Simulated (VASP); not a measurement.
# MgO: single point with PBEsol

The system is MgO.

```
CELL_PARAMETERS angstrom
0.00000 2.08899 2.08899
2.08899 0.00000 2.08899
2.08899 2.08899 0.00000
ATOMIC_POSITIONS crystal
Mg 0.00000 0.00000 0.00000
O 0.50000 0.50000 0.50000
```

```json
{
 "Program": "VASP 6.6.1",
 "Task": "single point",
 "Functional": "PBEsol",
 "Potentials or basis": "VASP PAW PBE potentials, release 64 (Mg, O)",
 "Cutoff": "600 eV",
 "k mesh": "10 × 10 × 10",
 "Occupations": "gaussian, width 0.02 eV",
 "Spin": "no spin polarisation",
 "Dipole correction": "no",
 "Further INCAR settings": "ALGO = Normal; EDIFF = 1e-06; NBANDS = 11"
}
```

| Property | Result |
| --- | --- |
| Pressure | 3.6 GPa |
| Band gap on the k mesh | 4.87 eV |

Levels at points of the mesh, in eV from the valence-band top:
```csv
k point,band 1,band 2,band 3,band 4,band 5,band 6,band 7,band 8,band 9
"(0.00, 0.00, 0.00)",-17.33,0.00,0.00,0.00,4.87,15.77,15.77,15.77,19.68
"(0.50, 0.00, 0.00)",-15.96,-4.79,-0.69,-0.69,7.90,12.78,16.43,16.43,21.14
"(0.50, 0.50, 0.00)",-15.68,-4.25,-1.40,-1.40,8.95,10.14,13.23,19.21,19.21
```

Run time: 7.7 s on 1 thread of Intel Xeon 8481C (shared host), peak memory 0.14 GiB.

Caveat: the cell stands under pressure; the PAW data sets were made with another functional, which shifts forces and pressure a little.
